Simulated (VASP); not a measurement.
Set up this calculation in VASP 6.6.1, as the native input.

| Property | Result |
| --- | --- |
| Task | single point |
| Functional | PBE |
| Dispersion | D3(BJ) |
| Potentials or basis | VASP PAW PBE potentials, release 64 (Mg, O) |
| Cutoff | 520 eV |
| k mesh | 9 × 9 × 1 |
| Occupations | gaussian, width 0.05 eV |
| Spin | no spin polarisation |
| Dipole correction | yes |
| Further INCAR settings | ALGO = Normal; EDIFF = 1e-06; NBANDS = 16; NELMDL = -8 |

The structure of MgO lies in POSCAR:

```
MgO
1.0
    3.2945171183      0.0000000000      0.0000000000
   -1.6472585592      2.8531355176      0.0000000000
    0.0000000000      0.0000000000     17.5000000000
Mg O
2 2
Direct
    0.3333333333      0.6666666667      0.2571428571
    1.1111111111     -0.1111111111      0.4571428571
    0.6666666667      0.3333333333      0.2571428571
    0.7777777778      0.2222222222      0.4571428571
```

This cell differs from its parent crystal: layers slid over each other.

The input as run:

INCAR

```
  ALGO = Normal
  DIPOL = 0.5 0.5 0.357
  EDIFF = 1E-6
  ENCUT = 520
  GGA = PE
  GGA_COMPAT = F
  IDIPOL = 3
  ISIF = 2
  ISMEAR = 0
  IVDW = 12
  LASPH = T
  LCHARG = T
  LDIPOL = T
  LELF = T
  LREAL = F
  LVACPOTAV = T
  LVHAR = T
  LWAVE = F
  NBANDS = 16
  NELM = 120
  NELMDL = -8
  PREC = Accurate
  SIGMA = 0.05
```

KPOINTS

```
k-points
0
Gamma
  9 9 1
```

Potentials or basis: VASP PAW PBE potentials, release 64 (Mg, O).

Command:

```console
$ cat potpaw_PBE.64/Mg/POTCAR potpaw_PBE.64/O/POTCAR > POTCAR
$ mpirun -np 1 vasp_std > vasp.out
```

It gave:

```
Largest force              : 0.079 eV/Å
Band gap on the k mesh     : 2.79 eV (least direct gap 3.31 eV)
Dispersion energy per atom : -0.118 eV
```

Caveat: the cell differs from its parent crystal (layers slid over each other).

Run time: 2.5 min on 1 thread of Intel(R) Xeon(R) Processor (Emerald Rapids), on a shared host, peak memory 0.34 GiB.
